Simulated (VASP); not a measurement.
Write the native input for VASP 6.6.1 that does the following.

```yaml
Task: single point
Functional: PBE
Potentials_or_basis: VASP PAW PBE potentials, release 64 (Sn_d, Mg, N)
Cutoff: 520 eV
k_mesh: 8 × 8 × 4
Occupations: fermi-dirac, width 0.05 eV
Spin: no spin polarisation
Dipole_correction: no
Further_INCAR_settings: ALGO = Normal; EDIFF = 1e-06; NBANDS = 28
```

The structure of MgSn2N2 lies in POSCAR:

```
MgSn2N2
1.0
    3.3854726948      0.0000000000      0.0000000000
    0.0000000000      3.3854726948      0.0000000000
    0.0000000000      0.0000000000      7.9895157362
Sn Mg N
2 1 2
Direct
    0.0000000000      0.0000000000      0.3115431782
    0.0000000000      0.0000000000      0.6884568218
    0.5000000000      0.5000000000      0.0000000000
    0.5000000000      0.0000000000      0.8462973159
    0.0000000000      0.5000000000      0.1537026841
```

One way to write it, as run:

INCAR

```
SYSTEM = MgSn2N2
  PREC = Accurate
  ENCUT = 520
  EDIFF = 1E-6
  ISMEAR = -1
  SIGMA = 0.05
  LREAL = .FALSE.
  LASPH = .TRUE.
  NELM = 100
  ALGO = Normal
  ISIF = 2
  LWAVE = .FALSE.
  LCHARG = .FALSE.
  GGA = PE
  NBANDS = 28
```

KPOINTS

```
Automatic mesh
0
G
  8 8 4
  0 0 0
```

Potentials or basis: VASP PAW PBE potentials, release 64 (Sn_d, Mg, N).

Launch:

```sh
$ cat potpaw_PBE.64/Sn_d/POTCAR potpaw_PBE.64/Mg/POTCAR potpaw_PBE.64/N/POTCAR > POTCAR
$ mpirun -np 1 vasp_std > vasp.out
```

Results of the run:

```yaml
Pressure: -0.2 GPa
Largest_force: 0.019 eV/Å
Band_gap_on_the_k_mesh: zero (bands 20 and 21 overlap by 1.54 eV)
```

Caveat: spin-orbit coupling is left out, which moves the levels of the heavy elements.

It took 69 s on 1 thread of AMD EPYC 9R45 96-Core Processor (Zen 5), on a shared host, peak memory 0.24 GiB.
